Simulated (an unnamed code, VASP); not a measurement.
## MoS2: VASP beside the unnamed code

Contents of INCAR:

```
SYSTEM = MoS2
ALGO = Normal
EDIFF = 1E-6
ENCUT = 520
GGA = PS
ISIF = 2
ISMEAR = -1
LASPH = .True.
LCHARG = .False.
LREAL = .False.
LWAVE = .False.
NBANDS = 20
NELM = 80
PREC = Accurate
SIGMA = 0.15
```

Contents of KPOINTS:

```
k-points
0
Gamma
  11 11 11
  0 0 0
```

POSCAR

```
MoS2
1.0
    1.5994698828      0.9234545169      6.1688764017
   -1.5994698828      0.9234545169      6.1688764017
    0.0000000000     -1.8469090338      6.1688764017
Mo S
1 2
Direct
    0.0000000000      0.0000000000      0.0000000000
    0.7500000000      0.7500000000      0.7500000000
    0.2500000000      0.2500000000      0.2500000000
```

Input for the unnamed code:

```yaml
crystal:
  lattice:
    - [1.5994698828095892, 0.9234545169064569, 6.168876401747708]
    - [-1.5994698828095892, 0.9234545169064569, 6.168876401747708]
    - [0.0, -1.8469090338129137, 6.168876401747708]
  atoms:
    - { symbol: Mo, position: [0.0, 0.0, 0.0] }
    - { symbol: S, position: [0.75, 0.75, 0.75] }
    - { symbol: S, position: [0.25, 0.25, 0.25] }
basis:
  ecutwfc: 420.0
kpoints:
  mp_grid:
    grid: [11, 11, 11]
hamiltonian:
  xc: pbesol
scf:
  occupations:
    method: fermi_dirac
    width: 0.15
output:
  stress: true
```

Alike in both runs: task single point; functional PBEsol; k mesh 11 × 11 × 11; occupations fermi-dirac, width 0.15 eV; no spin polarisation.

```csv
,VASP,unnamed code
version,VASP 6.6.1,unnamed code
potentials or method,"VASP PAW PBE potentials, release 64 (Mo_sv, S), cutoff 520 eV","plane waves, PAW"
valence electrons in the cell,26,26
```

|  | VASP | unnamed code | unnamed code less VASP |
| --- | --- | --- | --- |
| pressure (GPa) | -0.8 | -0.8 | 0.00 |
| traceless stress, the component that is largest in VASP (GPa) | 2.77 | 2.75 | -0.017 |

VASP's potentials were made for PBE, not for PBEsol.

Time and hardware:

- unnamed code: 6.6 s of wall time on 1 thread of an Arm Neoverse V1.

Each run was timed once on a host shared with other jobs, which can slow it. A run may also have computed things that aren't shown. The unnamed code was a development build.
